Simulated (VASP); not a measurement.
Wanted: the native input for a VASP 6.6.1 run.

```
Task                   : single point
Functional             : PBEsol
Potentials or basis    : VASP PAW PBE potentials, release 64 (Pa, Sb)
Cutoff                 : 520 eV
k mesh                 : 8 × 8 × 8
Occupations            : gaussian, width 0.05 eV
Spin                   : collinear spin
Starting moments       : [0.05, 0.0] μB
Dipole correction      : no
Further INCAR settings : ALGO = Fast; EDIFF = 1e-07; NBANDS = 20
```

The structure of PaSb lies in POSCAR:

```
PaSb
1.0
    3.6653903411      0.0000000000      0.0000000000
    0.0000000000      3.6653903411      0.0000000000
    0.0000000000      0.0000000000      3.6653903411
Pa Sb
1 1
Direct
    0.0000000000      0.0000000000      0.0000000000
    0.5000000000      0.5000000000      0.5000000000
```

One way to write it, as run:

INCAR

```
PREC     = Accurate       # precision mode
ENCUT    = 520            # plane-wave cutoff, eV
EDIFF    = 1E-7           # SCF threshold, eV
ISMEAR   = 0              # smearing method
SIGMA    = 0.05           # smearing width, eV
LREAL    = False          # projectors in reciprocal space
LASPH    = True           # aspherical terms in the spheres
NELM     = 150            # most SCF steps
ALGO     = Fast           # electronic algorithm
ISIF     = 2              # what is computed and relaxed
LWAVE    = False          # write WAVECAR
LCHARG   = True           # write CHGCAR
ISPIN    = 2              # spin polarisation
MAGMOM   = 0.05 0         # initial moments
LORBIT   = 11             # projections on sites
LMAXMIX  = 6              # l up to which the mixer works
GGA      = PS             # functional
LELF     = True           # ELF
LVHAR    = True         
NBANDS   = 20             # bands
```

KPOINTS

```
regular mesh
0
Gamma
  8 8 8
```

Potentials or basis: VASP PAW PBE potentials, release 64 (Pa, Sb).

Command:

```bash
$ cat potpaw_PBE.64/Pa/POTCAR potpaw_PBE.64/Sb/POTCAR > POTCAR
$ mpirun -np 1 vasp_std > vasp.out
```

It gave:

| Item | Value |
| --- | --- |
| Pressure | 0.0 GPa |
| Band gap on the k mesh | zero (filled and empty bands overlap) |
| Net moment | 0.00 μB per cell |
| Valence electrons inside the program's atomic spheres | Pa 10.67; Sb 2.57 |

Caveat: the PAW data sets were made with another functional, which shifts forces and pressure a little; spin-orbit coupling is left out, which moves the levels of the heavy elements.

It took 85 s on 1 thread of Intel(R) Xeon(R) Platinum 8375C CPU @ 2.90GHz (Ice Lake), with other jobs on the host, peak memory 0.22 GiB.
